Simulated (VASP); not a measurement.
# SiC16 in VASP: single point with PBE+D3(BJ)

Aim: the single point of SiC16 with PBE+D3(BJ).

All numbers are computed with VASP 6.6.1; they aren't measurements. Logs are shortened: lines on timing, memory, paths and dates and some standing lists are left out, and cuts for length are marked.

## Step 1: The cell of the first run

The cell holds a slab with vacuum, 17 atoms: a = 4.930 Å, b = 4.422 Å, c = 22.694 Å, α = 90.00°, β = 90.00°, γ = 90.00°.

## Step 2: Single point, PBE+D3(BJ), collinear spin

Contents of INCAR:

```
SYSTEM = SiC16
PREC = Accurate
ENCUT = 640
EDIFF = 1E-6
ISMEAR = 0
SIGMA = 0.05
LREAL = .FALSE.
LASPH = .TRUE.
NELM = 200
ALGO = Normal
ISIF = 2
LWAVE = .FALSE.
LCHARG = .FALSE.
ISPIN = 2
MAGMOM = 0 0 0 0 0 0 0 0 0 0 0 0 0 0 0 0 2
LORBIT = 11
LDIPOL = .TRUE.
IDIPOL = 3
DIPOL = 0.5 0.5 0.310
GGA = PE
IVDW = 12
NBANDS = 52
GGA_COMPAT = .FALSE.
NELMDL = -8
KPAR = 8
```

Contents of KPOINTS:

```
regular mesh
0
G
  6 6 1
  0 0 0
```

Contents of POSCAR:

```
SiC16
1.0
    4.9298676348      0.0000000000      0.0000000000
    0.0000000000      4.4224271207      0.0000000000
    0.0000000000      0.0000000000     22.6937313581
C Si
16 1
Direct
    0.2500000000      0.4155274479      0.1762601283
    0.7500000000      0.4155274479      0.1762601283
    0.0000000000      0.5195584896      0.2001805573
    0.5000000000      0.5195584896      0.2001805573
    0.0000000000      0.7272227604      0.2480854171
    0.5000000000      0.7272227604      0.2480854171
    0.2500000000      0.8312538021      0.2720058461
    0.7500000000      0.8312538021      0.2720058461
    0.2500000000      0.0442062586      0.3198735144
    0.7500000000      0.0442062586      0.3198735144
    0.0000000000      0.1500827603      0.3425973154
    0.5000000000      0.1500827603      0.3425973154
    0.0000000000      0.3779814405      0.3900562972
    0.5000000000      0.3779814405      0.3900562972
    0.2500000000      0.4764233498      0.4095285703
    0.7500000000      0.4764233498      0.4095285703
    0.2500000000      0.4764233498      0.5461301697
```

Potentials or basis: VASP PAW PBE potentials, release 64 (C, Si).

The run is started by

```sh
> cat potpaw_PBE.64/C/POTCAR potpaw_PBE.64/Si/POTCAR > POTCAR
> mpirun -np 8 vasp_std > vasp.out
```

OUTCAR:

```text
SYSTEM = SiC16
   PREC = Accurate
   ENCUT = 640
   EDIFF = 1E-6
   ISMEAR = 0
   LREAL = .FALSE.
   LASPH = .TRUE.
   NELM = 200
   ISIF = 2
   ISPIN = 2
   LORBIT = 11
   GGA = PE
   IVDW = 12
   NELMDL = -8
 IVDW          = 12

 ion  position               nearest neighbor table
   1  0.250  0.416  0.176-   3 1.42   4 1.42
   2  0.750  0.416  0.176-   3 1.42   4 1.42
   3  0.000  0.520  0.200-   5 1.42   2 1.42   1 1.42
   4  0.500  0.520  0.200-   6 1.42   2 1.42   1 1.42
   5  0.000  0.727  0.248-   3 1.42   7 1.42   8 1.42
   6  0.500  0.727  0.248-   4 1.42   7 1.42   8 1.42
   7  0.250  0.831  0.272-   5 1.42   6 1.42   9 1.44
   8  0.750  0.831  0.272-   5 1.42   6 1.42  10 1.44
   9  0.250  0.044  0.320-  11 1.42  12 1.42   7 1.44
  10  0.750  0.044  0.320-  11 1.42  12 1.42   8 1.44
  11  0.000  0.150  0.343-   9 1.42  10 1.42  13 1.48
  12  0.500  0.150  0.343-   9 1.42  10 1.42  14 1.48
  13  0.000  0.378  0.390-  15 1.38  16 1.38  11 1.48
  14  0.500  0.378  0.390-  15 1.38  16 1.38  12 1.48
  15  0.250  0.476  0.410-  13 1.38  14 1.38
  16  0.750  0.476  0.410-  13 1.38  14 1.38
  17  0.250  0.476  0.546-

  LATTYP: Found a simple orthorhombic cell.
 ALAT       =     4.4224271207
 B/A-ratio  =     1.1147425385
 C/A-ratio  =     5.1315105345

  Lattice vectors:

 A1 = (   0.0000000000,  -4.4224271207,   0.0000000000)
 A2 = (   4.9298676348,   0.0000000000,   0.0000000000)
 A3 = (   0.0000000000,   0.0000000000,  22.6937313581)

Analysis of symmetry for initial positions (statically):
=====================================================================
 Subroutine PRICEL returns:
 Original cell was already a primitive cell.

 Routine SETGRP: Setting up the symmetry group for a
 simple orthorhombic supercell.

 Subroutine GETGRP returns: Found  2 space group operations
 (whereof  1 operations were pure point group operations)
 out of a pool of  8 trial point group operations.

The static configuration has the point symmetry C_1 .
 The point group associated with its full space group is C_1h.

Analysis of symmetry for dynamics (positions and initial velocities):
=====================================================================
 Subroutine PRICEL returns:
 Original cell was already a primitive cell.

 Routine SETGRP: Setting up the symmetry group for a
 simple orthorhombic supercell.

 Subroutine GETGRP returns: Found  2 space group operations
 (whereof  1 operations were pure point group operations)
 out of a pool of  8 trial point group operations.

The dynamic configuration has the point symmetry C_1 .
 The point group associated with its full space group is C_1h.

Analysis of structural, dynamic, and magnetic symmetry:
=====================================================================
 Subroutine PRICEL returns:
 Original cell was already a primitive cell.

 Routine SETGRP: Setting up the symmetry group for a
 simple orthorhombic supercell.

 Subroutine GETGRP returns: Found  2 space group operations
 (whereof  1 operations were pure point group operations)
 out of a pool of  8 trial point group operations.

The overall configuration has the point symmetry C_1 .
 The point group associated with its full space group is C_1h.

 Subroutine INISYM returns: Found  2 space group operations
 (whereof  1 operations are pure point group operations),
 and found     1 'primitive' translations

----------------------------------------------------------------------------------------

                                     Primitive cell

  volume of cell :     494.7683

  direct lattice vectors                    reciprocal lattice vectors
     4.929867635  0.000000000  0.000000000     0.202845203  0.000000000  0.000000000
     0.000000000  4.422427121  0.000000000     0.000000000  0.226120176  0.000000000
     0.000000000  0.000000000 22.693731358     0.000000000  0.000000000  0.044065032

  length of vectors
     4.929867635  4.422427121 22.693731358     0.202845203  0.226120176  0.044065032

  position of ions in fractional coordinates (direct lattice)
     0.250000000  0.415527448  0.176260128
[... 91 lines left out ...]
   ISTART =      0    job   : 0-new  1-cont  2-samecut
   ICHARG =      2    charge: 1-file 2-atom 10-const
   ISPIN  =      2    spin polarized calculation?
   LNONCOLLINEAR =      F non collinear calculations
   LSORBIT =      F    spin-orbit coupling
   LASPH  =      T    aspherical Exc in radial PAW
   ENCUT  =  640.0 eV  47.04 Ry    6.86 a.u.  10.17  9.12 46.81*2*pi/ulx,y,z
   NELM   =    200;   NELMIN=  2; NELMDL= -8     # of ELM steps
   EDIFF  = 0.1E-05   stopping-criterion for ELM
   LREAL  =      F    real-space projection
   EDIFFG = 0.1E-04   stopping-criterion for IOM
   NSW    =      0    number of steps for IOM
   IBRION =     -1    ionic relax: 0-MD 1-quasi-New 2-CG
   NFREE  =      0    steps in history (QN), initial steepest desc. (CG)
   ISIF   =      2    stress and relaxation
   ISYM   =      2    0-nonsym 1-usesym 2-fastsym
   POTIM  = 0.5000    time-step for ionic-motion
   TEBEG  =    0.0;   TEEND  =   0.0 temperature during run
   PSTRESS=    0.0 pullay stress
   NELECT =      68.0000    total number of electrons
   NUPDOWN=      -1.0000    fix difference up-down
   EMIN   =  10.00;   EMAX   =-10.00  energy-range for DOS
   EFERMI =   0.00;   METHOD = LEGACY
   ISMEAR =     0;   SIGMA  =   0.05  broadening in eV -4-tet -1-fermi 0-gaus
   EFERMI_NEDOS =   21; number of points for ismear=-14 and -15
   IALGO  =     38    algorithm
   IMIX   =      4    mixing-type and parameters
     AMIX     =   0.40;   BMIX     =  1.00
     AMIX_MAG =   1.60;   BMIX_MAG =  1.00
  volume/ion in A,a.u.               =      29.10       196.40
  Fermi-wavevector in a.u.,A,eV,Ry     =   0.844845  1.596526  9.711343  0.713764
  Thomas-Fermi vector in A             =   1.959939
   LORBIT       =     11    0 simple, 1 ext, 2 COOP (PROOUT), +10 PAW based schemes
   GGA     = PE    functional components
   LHFCALC =     F    Hartree Fock is set to
   AEXX    =    0.0000 exact exchange contribution
   IVDW    =    12    specifies the selected vdW correction
   LEPSILON=     F    determine dielectric tensor
   LRPA    =     F    only Hartree local field effects (RPA)
 spin polarized calculation
 Gauss-broadening in eV      SIGMA  =   0.05
  energy-cutoff  :      640.00
  volume of cell :      494.77
 maximum number of plane-waves:     18260
 NGX is ok and might be reduce to    42

 dipolmoment           0.000000      0.000000      0.145211 electrons x Angstroem

 number of electron      67.9999997 magnetization       0.1118087

 number of electron      67.9999997 magnetization      -0.4304430

 dipolmoment           0.000000      0.000000     -0.210968 electrons x Angstroem

 Free energy of the ion-electron system (eV)
  ---------------------------------------------------
  ext. energy  EPLUGINS =         0.00000000
  ---------------------------------------------------
  free energy    TOTEN  =      -137.08529476 eV

  energy without entropy =     -137.06735116  energy(sigma->0) =     -137.07632296

 E-fermi :  -1.9944     XC(G=0):  -4.3555

 val. band max:       -1.9978971294   @ k =   0.3333   0.5000   0.0000
 cond. band min:      -1.9890494549   @ k =   0.1667   0.3333   0.0000
 fundamental gap:      0.0088476745
 Fermi energy:        -1.9944199654

 spin component 1

 k-point     1 :       0.0000    0.0000    0.0000
  band No.  band energies     occupation
      1     -20.9989      1.00000
      2     -19.8838      1.00000
      3     -18.2558      1.00000
      4     -16.7363      1.00000
      5     -16.7185      1.00000
      6     -16.4309      1.00000
[... 773 lines left out ...]
     45       4.4086      0.00000
     46       4.6084      0.00000
 Fermi energy:        -1.9944199654

 spin component 2

 k-point     1 :       0.0000    0.0000    0.0000
  band No.  band energies     occupation
      1     -21.0269      1.00000
      2     -19.9512      1.00000
      3     -18.3474      1.00000
      4     -16.7682      1.00000
      5     -16.7415      1.00000
      6     -16.5274      1.00000
[... 773 lines left out ...]
     45       4.4590      0.00000
     46       4.6231      0.00000
 [bands above 46 left out]

------------------------ aborting loop because EDIFF is reached ----------------------------------------

 vacuum level on the upper side and lower side of the slab       (xc-potential included)        -0.737         0.987

 Edisp (eV)   -2.06675

 E8    (eV) :    -0.6213

  FORCE on cell =-STRESS in cart. coord.  units (eV):
  Direction    XX          YY          ZZ          XY          YZ          ZX
  --------------------------------------------------------------------------------------
  -------------------------------------------------------------------------------------
  Total      -1.89876    -1.52152    -5.20793     0.00000     1.13066     0.00000
  in kB      -6.14864    -4.92703   -16.86452     0.00000     3.66135     0.00000
  external pressure =       -9.31 kB  Pullay stress =        0.00 kB

 VOLUME and BASIS-vectors are now :
 -----------------------------------------------------------------------------
  energy-cutoff  :      640.00
  volume of cell :      494.77
      direct lattice vectors                 reciprocal lattice vectors
     4.929867635  0.000000000  0.000000000     0.202845203  0.000000000  0.000000000
     0.000000000  4.422427121  0.000000000     0.000000000  0.226120176  0.000000000
     0.000000000  0.000000000 22.693731358     0.000000000  0.000000000  0.044065032

 POSITION                                       TOTAL-FORCE (eV/Angst)
 -----------------------------------------------------------------------------------
      1.23247      1.83764      4.00000         0.000000      0.266933      0.447308
      3.69740      1.83764      4.00000         0.000000      1.676154      2.056162
      0.00000      2.29771      4.54284         0.403211     -1.618397     -1.975828
      2.46493      2.29771      4.54284        -0.403211     -1.618397     -1.975828
      0.00000      3.21609      5.62998        -0.329037      0.718409      0.870634
      2.46493      3.21609      5.62998         0.329037      0.718409      0.870634
[... 9 lines left out ...]
      3.69740      2.10695      9.29373         0.000000      0.479992      1.264705
      1.23247      2.10695     12.39373         0.000000      0.269477     -1.944436
 -----------------------------------------------------------------------------------
    total drift:                                0.000000     -0.011967     -0.012706

  FREE ENERGIE OF THE ION-ELECTRON SYSTEM (eV)
  ---------------------------------------------------
  free  energy   TOTEN  =      -139.1520437971 eV

  energy  without entropy=     -139.1341001921  energy(sigma->0) =     -139.14307199

 vacuum level on the upper side and lower side of the slab         2.074         3.841

 total charge

# of ion       s       p       d       tot
------------------------------------------
    1        0.900   1.551   0.000   2.451
    2        0.890   1.527   0.000   2.417
    3        0.862   1.774   0.000   2.637
    4        0.862   1.774   0.000   2.637
    5        0.866   1.773   0.000   2.639
    6        0.866   1.773   0.000   2.639
[... 9 lines left out ...]
   16        0.902   1.605   0.000   2.507
   17        0.959   0.482   0.000   1.441
--------------------------------------------------
tot         14.923  28.086   0.000  43.010

 magnetization (x)

# of ion       s       p       d       tot
------------------------------------------
    1       -0.003  -0.013   0.000  -0.015
    2       -0.080  -0.403   0.000  -0.483
    3       -0.004  -0.002   0.000  -0.007
    4       -0.004  -0.002   0.000  -0.007
    5       -0.006  -0.028   0.000  -0.034
    6       -0.006  -0.028   0.000  -0.034
[... 9 lines left out ...]
   16        0.004   0.037   0.000   0.041
   17        0.001   0.173   0.000   0.174
--------------------------------------------------
tot         -0.113  -0.335   0.000  -0.448
```

Wall time 13 min (8 MPI ranks of AMD EPYC 9R45 (Zen 5), shared host); peak memory 1.4 GiB.

Results:

- Free energy: -139.1520 eV
- Largest force: 2.774 eV/Å
- Net moment: -0.43 μB per cell
- Site moments: C -0.01, -0.48, -0.03, +0.01, -0.00, +0.00, -0.08, +0.04 (each value once); Si +0.17 μB
- Valence electrons inside the program's atomic spheres: C 2.45, 2.42, 2.64, 2.65, 2.62, 2.67, 2.50, 2.51 (each value once); Si 1.44
- Dispersion energy per atom: -0.122 eV

Forces in eV/Å, atoms in the order of the input:
```
C    0.000  0.267  0.447
C    0.000  1.676  2.056
C    0.403 -1.618 -1.976
C   -0.403 -1.618 -1.976
C   -0.329  0.718  0.871
C    0.329  0.718  0.871
C    0.000 -0.169 -0.205
C    0.000 -0.008 -0.005
C    0.000 -0.186 -0.238
C    0.000 -0.108 -0.159
C   -0.037  0.434  0.092
C    0.037  0.434  0.092
C   -0.172 -0.831 -0.969
C    0.172 -0.831 -0.969
C    0.000  0.373  2.749
C    0.000  0.480  1.265
Si   0.000  0.269 -1.944
```

Levels at points of the mesh, in eV from the Fermi level:
Spin up:
```
           k point  band 31  band 32  band 33  band 34  band 35  band 36  band 37  band 38
(0.00, 0.00, 0.00)    -0.86    -0.38    -0.11     0.45     0.51     0.55     0.77     0.93
(0.50, 0.00, 0.00)    -1.88    -0.70    -0.69    -0.02     0.07     0.61     0.76     1.17
(0.00, 0.50, 0.00)    -0.98    -0.72    -0.28    -0.07     0.37     0.64     0.76     0.89
(0.50, 0.50, 0.00)    -1.07    -0.79    -0.44    -0.39     0.03     0.23     0.67     1.25
```
Spin down:
```tsv
k point	band 30	band 31	band 32	band 33	band 34	band 35	band 36	band 37	band 38	band 39
(0.00, 0.00, 0.00)	-1.98	-1.70	-0.92	-0.20	-0.04	0.47	0.56	0.75	1.30	1.59
(0.50, 0.00, 0.00)	-2.08	-1.91	-1.88	-0.75	-0.52	-0.05	0.27	1.28	1.68	2.44
(0.00, 0.50, 0.00)	-1.99	-1.90	-0.86	-0.26	-0.10	0.11	0.29	0.64	0.98	1.55
(0.50, 0.50, 0.00)	-1.91	-1.16	-1.07	-0.63	-0.22	-0.01	0.10	0.42	1.48	2.10
```
